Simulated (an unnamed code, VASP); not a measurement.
## BeCd2O in VASP and in the unnamed code

```
Be Cd O
1.0
     2.91330    0.00000    0.00000
     0.00000    2.91330    0.00000
     0.00000    0.00000    6.68846
Be Cd O
1 2 1
Direct
  0.00000 0.00000 0.00000
  0.50000 0.50000 0.72374
  0.50000 0.50000 0.27626
  0.00000 0.00000 0.50000
```

Alike in both runs: functional PBE; k mesh 7 × 7 × 3; occupations gaussian, width 0.2 eV; no spin polarisation.

The unnamed code relaxed the structure, and its values are those at the end. VASP's run is a single point on that final structure, the one shown.

|  | VASP | unnamed code |
| --- | --- | --- |
| version | VASP 6.6.1 | unnamed code |
| potentials or method | VASP PAW PBE potentials, release 64 (Be, Cd, O) | scalar-relativistic, plane waves, PAW |
| plane-wave cutoff (eV) | 600 | 420 |
| valence electrons in the cell | 32 | 48 |

|  | VASP | unnamed code | unnamed code less VASP |
| --- | --- | --- | --- |
| gap on the k mesh at the Fermi level (eV) | none | none | - |
| pressure (GPa) | 1.0 | 0.5 | -0.54 |
| rms of the force components (eV/Å) | 0.026 | 0.006 | -0.0196 |

A gap of «none» marks a metal or a gap that the smearing closes. VASP's potentials hold 32 valence electrons a cell and the unnamed code's 48, so a difference there can come from the potentials and not from the codes.

Cost of the runs:

|  | VASP | unnamed code |
| --- | --- | --- |
| wall time | not given | 11 s |
| run on | 1 core | 1 thread |
| processor | Intel Xeon 8481C | Intel Xeon at 2.7 GHz |
| launch command | `mpirun -np 1 vasp_std > vasp.out` | `dft run input.yaml --threads 1 --pin off --max-ram 2560MiB --backend cpu --events-out ev --progress --plain --runs-dir out` |

Each run was timed once on a shared host, so it is rough. The unnamed code's time covers its whole relaxation, of 5 steps. The unnamed code was a development build.
